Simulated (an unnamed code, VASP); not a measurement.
# La in VASP and in the unnamed code

```
La
1.0
     3.82355    0.00000    0.00000
    -1.91178    3.31129    0.00000
     0.00000    0.00000    6.18905
La
2
Direct
  0.33333 0.66667 0.25000
  0.66667 0.33333 0.75000
```

Change from the starting cell: volume scaled by 1.06, crystal datasets.

Alike in both runs: task electric field gradients; functional LDA; k mesh 11 × 11 × 6; occupations fermi-dirac, width 0.05 eV; no spin polarisation.

```csv
,VASP,unnamed code
version,VASP 6.6.1,unnamed code
potentials or method,"VASP PAW LDA potentials, release 64 (La), cutoff 520 eV","all-electron PAW with datasets made for the crystal, scalar-relativistic"
```

The unnamed code gave:

* pressure (GPa): -4.1
* traceless stress, the component that is largest in VASP (GPa): -0.17
* size of Vzz on the site where it differs most (V/Å²): 7.7

Question: Estimate VASP's values.

Answer: Pressure (GPa): -4.2; traceless stress, the component that is largest in VASP (GPa): -0.18; size of Vzz on the site where it differs most (V/Å²): 8.9.

LDA's correlation is that of Perdew and Zunger in VASP and of Perdew and Wang (1992) in the unnamed code. The unnamed code ran all-electron here, and VASP with PAW potentials.

Neither program's run includes spin-orbit coupling.

Cost of the runs:

- unnamed code: 12 s of wall time on 1 thread of an Intel Xeon 6975P-C (Granite Rapids), started by `dft run input.yaml --threads 1 --pin off --max-ram 3072MiB --backend cpu --events-out ev --progress --plain --runs-dir out`.

Each time is that of a single run on a shared host, so it is rough. A time includes anything else that the run computed. The unnamed code was a development build.
